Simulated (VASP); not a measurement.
# Co (Fm-3m) in VASP: further runs

The runs below take Co through single point, with HSE06.

All numbers are computed with VASP 6.6.1; they aren't measurements. Logs are shortened: lines on timing, memory, paths and dates and some standing lists are left out, and cuts for length are marked.

## 1. The cell of the first run

Symmetry: Fm-3m, No. 225, cubic system. Conventional cell: a = 3.427 Å, b = 3.427 Å, c = 3.427 Å, α = 90.00°, β = 90.00°, γ = 90.00°. Within 3.2 Å of Co (site symmetry m-3m) lie 12 Co at 2.42 Å.

This isn't the form of Co at room conditions, which is hcp.

## 2. Single point, HSE06

Input file POSCAR:

```
Co
1.0
    0.0000000000      1.7134224700      1.7134224700
    1.7134224700      0.0000000000      1.7134224700
    1.7134224700      1.7134224700      0.0000000000
Co
1
Direct
    0.0000000000      0.0000000000      0.0000000000
```

Input file INCAR.step1:

```
ALGO = Normal ; EDIFF = 1E-5
ENCUT = 520 ; GGA = PE
ISIF = 2 ; ISMEAR = -1
LASPH = True ; LCHARG = False
LREAL = False ; LWAVE = True
NBANDS = 10 ; NELM = 80
PREC = Accurate ; SIGMA = 0.1
```

Input file INCAR.step2:

```
ALGO = Normal ; EDIFF = 1E-6
ENCUT = 520 ; GGA = PE
HFSCREEN = 0.2079 ; ISIF = 2
ISMEAR = -1 ; ISTART = 1
LASPH = True ; LCHARG = False
LHFCALC = True ; LREAL = False
LWAVE = False ; NBANDS = 10
NELM = 80 ; PREC = Accurate
PRECFOCK = Normal ; SIGMA = 0.1
```

Input file KPOINTS:

```
k-points
0
Gamma
  6 6 6
```

Potentials or basis: VASP PAW PBE potentials, release 64 (Co).

Command:

```console
$ cat potpaw_PBE.64/Co/POTCAR > POTCAR
$ cp INCAR.step1 INCAR
$ mpirun -np 1 vasp_std > vasp.out
$ cp INCAR.step2 INCAR
$ mpirun -np 1 vasp_std > vasp.out
```

OUTCAR:

```text
EDIFF = 1E-6
   ENCUT = 520
   GGA = PE
   HFSCREEN = 0.2079
   ISIF = 2
   ISMEAR = -1
   ISTART = 1
   LASPH = True
   LHFCALC = True
   LREAL = False
   NELM = 80
   PREC = Accurate
   PRECFOCK = Normal

 ion  position               nearest neighbor table
   1  0.000  0.000  0.000-

  LATTYP: Found a face centered cubic cell.
 ALAT       =     3.4268449400

  Lattice vectors:

 A1 = (   0.0000000000,   1.7134224700,   1.7134224700)
 A2 = (   1.7134224700,   0.0000000000,   1.7134224700)
 A3 = (   1.7134224700,   1.7134224700,   0.0000000000)

Analysis of symmetry for initial positions (statically):
=====================================================================
 Subroutine PRICEL returns:
 Original cell was already a primitive cell.

 Routine SETGRP: Setting up the symmetry group for a
 face centered cubic supercell.

 Subroutine GETGRP returns: Found 48 space group operations
 (whereof 48 operations were pure point group operations)
 out of a pool of 48 trial point group operations.

The static configuration has the point symmetry O_h .

Analysis of symmetry for dynamics (positions and initial velocities):
=====================================================================
 Subroutine PRICEL returns:
 Original cell was already a primitive cell.

 Routine SETGRP: Setting up the symmetry group for a
 face centered cubic supercell.

 Subroutine GETGRP returns: Found 48 space group operations
 (whereof 48 operations were pure point group operations)
 out of a pool of 48 trial point group operations.

The dynamic configuration has the point symmetry O_h .

 Subroutine INISYM returns: Found 48 space group operations
 (whereof 48 operations are pure point group operations),
 and found     1 'primitive' translations

----------------------------------------------------------------------------------------

                                     Primitive cell

  volume of cell :      10.0606

  direct lattice vectors                    reciprocal lattice vectors
     0.000000000  1.713422470  1.713422470    -0.291813612  0.291813612  0.291813612
     1.713422470  0.000000000  1.713422470     0.291813612 -0.291813612  0.291813612
     1.713422470  1.713422470  0.000000000     0.291813612  0.291813612 -0.291813612

  length of vectors
     2.423145295  2.423145295  2.423145295     0.505436002  0.505436002  0.505436002

  position of ions in fractional coordinates (direct lattice)
     0.000000000  0.000000000  0.000000000

  ion indices of the primitive-cell ions
   primitive index   ion index
                 1           1

----------------------------------------------------------------------------------------

 KPOINTS: k-points

Automatic generation of k-mesh.
 Grid dimensions read from file:
 generate k-points for:    6    6    6

 Generating k-lattice:

  Cartesian coordinates                     Fractional coordinates (reciprocal lattice)
    -0.048635602  0.048635602  0.048635602     0.166666667  0.000000000  0.000000000
     0.048635602 -0.048635602  0.048635602     0.000000000  0.166666667  0.000000000
     0.048635602  0.048635602 -0.048635602     0.000000000  0.000000000  0.166666667

  Length of vectors
     0.084239334  0.084239334  0.084239334

  Shift w.r.t. Gamma in fractional coordinates (k-lattice)
     0.000000000  0.000000000  0.000000000

 Subroutine IBZKPT returns following result:
 ===========================================

 Found     16 irreducible k-points:

 Following reciprocal coordinates:
            Coordinates               Weight
  0.000000  0.000000  0.000000      1.000000
  0.166667  0.000000  0.000000      8.000000
  0.333333  0.000000  0.000000      8.000000
  0.500000  0.000000  0.000000      4.000000
  0.166667  0.166667  0.000000      6.000000
  0.333333  0.166667  0.000000     24.000000
[... 8 lines left out ...]
 -0.333333  0.333333  0.166667     24.000000
 -0.333333  0.500000  0.166667     12.000000
   k-points           NKPTS =     16   k-points in BZ     NKDIM =    216   number of bands    NBANDS=     10
   number of dos      NEDOS =    301   number of ions     NIONS =      1
   total plane-waves  NPLWV =   5832
   dimension x,y,z NGX =    18 NGY =   18 NGZ =   18
   dimension x,y,z NGXF=    36 NGYF=   36 NGZF=   36
   ions per type =               1
   NGX,Y,Z   is equivalent  to a cutoff of  12.35, 12.35, 12.35 a.u.
   NGXF,Y,Z  is equivalent  to a cutoff of  24.70, 24.70, 24.70 a.u.
 SYSTEM =  unknown system
   PREC   = accura    normal or accurate (medium, high low for compatibility)
   ISTART =      1    job   : 0-new  1-cont  2-samecut
   ICHARG =      0    charge: 1-file 2-atom 10-const
   ISPIN  =      1    spin polarized calculation?
   LNONCOLLINEAR =      F non collinear calculations
   LSORBIT =      F    spin-orbit coupling
   LASPH  =      T    aspherical Exc in radial PAW
   ENCUT  =  520.0 eV  38.22 Ry    6.18 a.u.   4.51  4.51  4.51*2*pi/ulx,y,z
   NELM   =     80;   NELMIN=  2; NELMDL=  0     # of ELM steps
   EDIFF  = 0.1E-05   stopping-criterion for ELM
   LREAL  =      F    real-space projection
   EDIFFG = 0.1E-04   stopping-criterion for IOM
   NSW    =      0    number of steps for IOM
   IBRION =     -1    ionic relax: 0-MD 1-quasi-New 2-CG
   NFREE  =      0    steps in history (QN), initial steepest desc. (CG)
   ISIF   =      2    stress and relaxation
   ISYM   =      3    0-nonsym 1-usesym 2-fastsym
   POTIM  = 0.5000    time-step for ionic-motion
   TEBEG  =    0.0;   TEEND  =   0.0 temperature during run
   PSTRESS=    0.0 pullay stress
   NELECT =       9.0000    total number of electrons
   NUPDOWN=      -1.0000    fix difference up-down
   EMIN   =  10.00;   EMAX   =-10.00  energy-range for DOS
   EFERMI =   0.00;   METHOD = LEGACY
   ISMEAR =    -1;   SIGMA  =   0.10  broadening in eV -4-tet -1-fermi 0-gaus
   EFERMI_NEDOS =   21; number of points for ismear=-14 and -15
   IALGO  =     38    algorithm
   IMIX   =      1    mixing-type and parameters
     AMIX     =   0.40;   BMIX     =  1.00
     AMIX_MAG =   1.60;   BMIX_MAG =  1.00
  volume/ion in A,a.u.               =      10.06        67.89
  Fermi-wavevector in a.u.,A,eV,Ry     =   1.577422  2.980895 33.854832  2.488260
  Thomas-Fermi vector in A             =   2.678106
   LORBIT       =      0    0 simple, 1 ext, 2 COOP (PROOUT), +10 PAW based schemes
   GGA     = PE    functional components
   LHFCALC =     T    Hartree Fock is set to
   PRECFOCK=normal    Normal, Fast or Accurate (Low or Medium for compatibility)
   ENCUT4O =  -1.0   cutoff for four orbital integrals eV
   NKREDX  =     1    reduce k-point grid by
   NKREDY  =     1    reduce k-point grid by
   NKREDZ  =     1    reduce k-point grid by
   AEXX    =    0.2500 exact exchange contribution
   HFSCREEN=    0.2079 screening length (either q_TF or 0.3 A-1)
   HFSCREENC=   0.2079 screening length for correlation (either q_TF or 0.3 A-1)
   ENCUTFOCK=  -1.0 apply spherical cutoff to Coloumb kernel
   IVDW    =     0    specifies the selected vdW correction
   LEPSILON=     F    determine dielectric tensor
   LRPA    =     F    only Hartree local field effects (RPA)
 non-spin polarized calculation
  energy-cutoff  :      520.00
  volume of cell :       10.06
 maximum number of plane-waves:       283
 NGX is ok and might be reduce to    18
  NGX = 14; NGY = 14; NGZ = 14

 number of electron       9.0000001 magnetization

 Free energy of the ion-electron system (eV)
  ---------------------------------------------------
  ext. energy  EPLUGINS =         0.00000000
  ---------------------------------------------------
  free energy    TOTEN  =        -7.97278436 eV

  energy without entropy =       -7.91074177  energy(sigma->0) =       -7.94176306

 E-fermi :  10.6645     XC(G=0): -11.2418

 val. band max:       10.6567174036   @ k =  -0.1667   0.1667   0.0000
 cond. band min:      10.8893841752   @ k =   0.3333   0.3333   0.0000
 fundamental gap:      0.2326667715
 Fermi energy:        10.6645156679

 k-point     1 :       0.0000    0.0000    0.0000
  band No.  band energies     occupation
      1       0.6331      2.00000
      2       8.3715      2.00000
      3       8.3715      2.00000
      4       8.3715      2.00000
      5       8.8379      2.00000
      6       8.8379      2.00000
      7      35.9906      0.00000
      8      41.4810      0.00000
      9      41.4810      0.00000
     10      41.4810      0.00000

 k-point     2 :       0.1667    0.0000    0.0000
  band No.  band energies     occupation
      1       1.8984      2.00000
      2       8.0510      2.00000
      3       8.3975      2.00000
      4       8.3975      2.00000
      5       9.1193      2.00000
      6       9.1193      2.00000
      7      32.5593      0.00000
      8      37.2207      0.00000
      9      40.6048      0.00000
     10      40.6048      0.00000

 k-point     3 :       0.3333    0.0000    0.0000
  band No.  band energies     occupation
      1       4.4423      2.00000
      2       7.8707      2.00000
      3       7.8707      2.00000
      4       8.4940      2.00000
      5      10.4282      1.82802
      6      10.4282      1.82801
      7      24.4316      0.00000
      8      35.5332      0.00000
      9      39.7096      0.00000
     10      39.7096      0.00000

 k-point     4 :       0.5000    0.0000    0.0000
  band No.  band energies     occupation
      1       5.0300      2.00000
      2       7.6038      2.00000
      3       7.6038      2.00000
      4      10.8951      0.18121
      5      11.2095      0.00856
      6      11.2095      0.00856
      7      19.6499      0.00000
      8      34.5562      0.00000
      9      39.3096      0.00000
     10      39.3096      0.00000
[... 118 lines left out ...]
 k-point    14 :       0.5000    0.3333    0.1667
  band No.  band energies     occupation
      1       5.5985      2.00000
      2       6.8984      2.00000
      3       7.6201      2.00000
      4       9.0217      2.00000
      5      10.9232      0.14003
      6      13.6520      0.00000
      7      25.9198      0.00000
      8      26.8852      0.00000
      9      30.9078      0.00000
     10      40.7941      0.00000

 k-point    15 :      -0.3333    0.3333    0.1667
  band No.  band energies     occupation
      1       5.9260      2.00000
      2       6.8041      2.00000
      3       7.8756      2.00000
      4       8.7126      2.00000
      5      11.5710      0.00023
      6      17.7388      0.00000
      7      20.2028      0.00000
      8      27.0089      0.00000
      9      28.3851      0.00000
     10      41.3125      0.00000

 k-point    16 :      -0.3333    0.5000    0.1667
  band No.  band energies     occupation
      1       5.1438      2.00000
      2       6.4953      2.00000
      3       8.8904      2.00000
      4       9.1562      2.00000
      5      12.0497      0.00000
      6      18.3219      0.00000
      7      23.0754      0.00000
      8      23.9096      0.00000
      9      25.8805      0.00000
     10      39.8612      0.00000

------------------------ aborting loop because EDIFF is reached ----------------------------------------

  FORCE on cell =-STRESS in cart. coord.  units (eV):
  Direction    XX          YY          ZZ          XY          YZ          ZX
  --------------------------------------------------------------------------------------
  -------------------------------------------------------------------------------------
  Total       -0.0840887     -0.0840887     -0.0840887      0.0000000      0.0000000      0.0000000
  in kB      -13.3913633    -13.3913633    -13.3913633      0.0000000      0.0000000      0.0000000
  external PRESSURE =     -13.3913633 kB  Pullay stress =       0.0000000 kB

 VOLUME and BASIS-vectors are now :
 -----------------------------------------------------------------------------
  energy-cutoff  :      520.00
  volume of cell :       10.06
      direct lattice vectors                 reciprocal lattice vectors
     0.000000000  1.713422470  1.713422470    -0.291813612  0.291813612  0.291813612
     1.713422470  0.000000000  1.713422470     0.291813612 -0.291813612  0.291813612
     1.713422470  1.713422470  0.000000000     0.291813612  0.291813612 -0.291813612

 POSITION                                       TOTAL-FORCE (eV/Angst)
 -----------------------------------------------------------------------------------
      0.00000      0.00000      0.00000         0.000000      0.000000      0.000000
 -----------------------------------------------------------------------------------
    total drift:                                0.000001      0.000018      0.000006

  FREE ENERGIE OF THE ION-ELECTRON SYSTEM (eV)
  ---------------------------------------------------
  free  energy   TOTEN  =        -7.9727843612 eV

  energy  without entropy=       -7.9107417658  energy(sigma->0) =       -7.94176306
```

Wall time 6.9 min (1 thread of Intel Xeon 8259CL, shared host); peak memory 0.22 GiB.

Results:

```
Free energy            : -7.9728 eV
Pressure               : -1.3 GPa
Band gap on the k mesh : zero (an odd number of electrons rules out a gap without spin polarisation)
```

Caveat: the k points lie up to 0.53 Å⁻¹ apart, too coarse for converged energies and pressures of a metal; the PAW data sets were made with another functional, which shifts forces and pressure a little; the run has no spin polarisation.

## 3. Single point, HSE06

This run uses another cell than the first one, of 10.37 Å³/atom.

Input file POSCAR:

```
Co
1.0
    0.0000000000      1.7307309391      1.7307309391
    1.7307309391      0.0000000000      1.7307309391
    1.7307309391      1.7307309391      0.0000000000
Co
1
Direct
    0.0000000000      0.0000000000      0.0000000000
```

Input file INCAR.step1:

```
SYSTEM = Co
PREC = Accurate ; ENCUT = 520
EDIFF = 1E-5 ; ISMEAR = -1
SIGMA = 0.1 ; LREAL = .False.
LASPH = .True. ; NELM = 60
ALGO = Normal ; ISIF = 2
LWAVE = .True. ; GGA = PE
NBANDS = 10
```

Input file INCAR.step2:

```
SYSTEM = Co
PREC = Accurate ; ENCUT = 520
EDIFF = 1E-6 ; ISMEAR = -1
SIGMA = 0.1 ; LREAL = .False.
LASPH = .True. ; NELM = 60
ALGO = Normal ; ISIF = 2
LWAVE = .False. ; LCHARG = .True.
GGA = PE ; LHFCALC = .True.
HFSCREEN = 0.2079 ; PRECFOCK = Normal
LELF = .True. ; LVHAR = .True.
ISTART = 1 ; NBANDS = 10
```

Input file KPOINTS:

```
regular mesh
0
Gamma
  6 6 6
  0 0 0
```

Potentials or basis: VASP PAW PBE potentials, release 64 (Co).

Command:

```console
$ cat potpaw_PBE.64/Co/POTCAR > POTCAR
$ cp INCAR.step1 INCAR
$ mpirun -np 1 vasp_std > vasp.out
$ cp INCAR.step2 INCAR
$ mpirun -np 1 vasp_std > vasp.out
```

Wall time 8 min (1 thread of Intel Xeon 8259CL, shared host); peak memory 0.23 GiB.

It converged, with:

```
Free energy            : -7.9629 eV
Pressure               : -8.7 GPa
Band gap on the k mesh : zero (an odd number of electrons rules out a gap without spin polarisation)
```

Levels at points of the mesh, in eV from the Fermi level:
```csv
k point,band 1,band 2,band 3,band 4,band 5,band 6,band 7,band 8,band 9
"(0.00, 0.00, 0.00)",-9.82,-2.20,-2.20,-2.20,-1.82,-1.82,25.06,30.32,30.32
"(0.50, 0.00, 0.00)",-5.44,-2.98,-2.98,0.26,0.52,0.52,8.70,23.64,28.07
"(0.50, 0.50, 0.00)",-6.10,-4.75,-0.81,1.30,1.30,3.47,11.96,17.26,17.26
```

Caveat: the k points lie up to 0.52 Å⁻¹ apart, too coarse for converged energies and pressures of a metal; the PAW data sets were made with another functional, which shifts forces and pressure a little; the run has no spin polarisation.
